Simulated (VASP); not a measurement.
Runs of VASP 6.6.1 on I. The structure is that of space group Pm-3m (No. 221), or close to it. The cells are those of the table. 

| task | cell | k mesh | cutoff (eV) | gap on the mesh (eV) | pressure (GPa) |
| --- | --- | --- | --- | --- | --- |
| electric field gradients | a = 3.360, b = 3.360, c = 3.464 Å, 1 atom | 13 × 13 × 13 | 400 | none | 1.6 |
| electric field gradients | a = 3.464 Å, 1 atom | 18 × 18 × 18 | 400 | none | (a) |
| electric field gradients | a = 3.464 Å, 1 atom | 10 × 10 × 10 | 400 | none | 0.0 |
| electric field gradients | a = 3.464 Å, 1 atom | 4 × 4 × 4 | 400 | none | -1.0 |
| single point | a = 3.360, b = 3.360, c = 3.464 Å, 1 atom | 13 × 13 × 13 | 500 | none | 1.6 |

Alike in all rows: level PBE; potentials or basis VASP PAW PBE potentials, release 64 (I); no spin polarisation; smearing fermi-dirac 0.05 eV.

Problem. Estimate the missing entries.

Solution. (a) -0.1.

Caveats: some runs use coarse meshes; spin-orbit coupling is left out, which moves the levels of the heavy elements; an odd number of electrons without spin polarisation forces a metal; a magnetic or distorted state may lie lower.

A k mesh can miss the band edges, and the runs leave out spin-orbit coupling on I.

A gap of «none» marks levels without a gap at the run's occupations.

Run times: 5 timed runs behind this took 6.1 to 60 s of wall time each (median 28 s), on one MPI rank of Intel Xeon (Emerald Rapids) or Intel Xeon 8481C. For example: PBE single point, 60 s. Launch command: `mpirun -np 1 vasp_std > vasp.out`. The hosts were shared, so the times are rough.
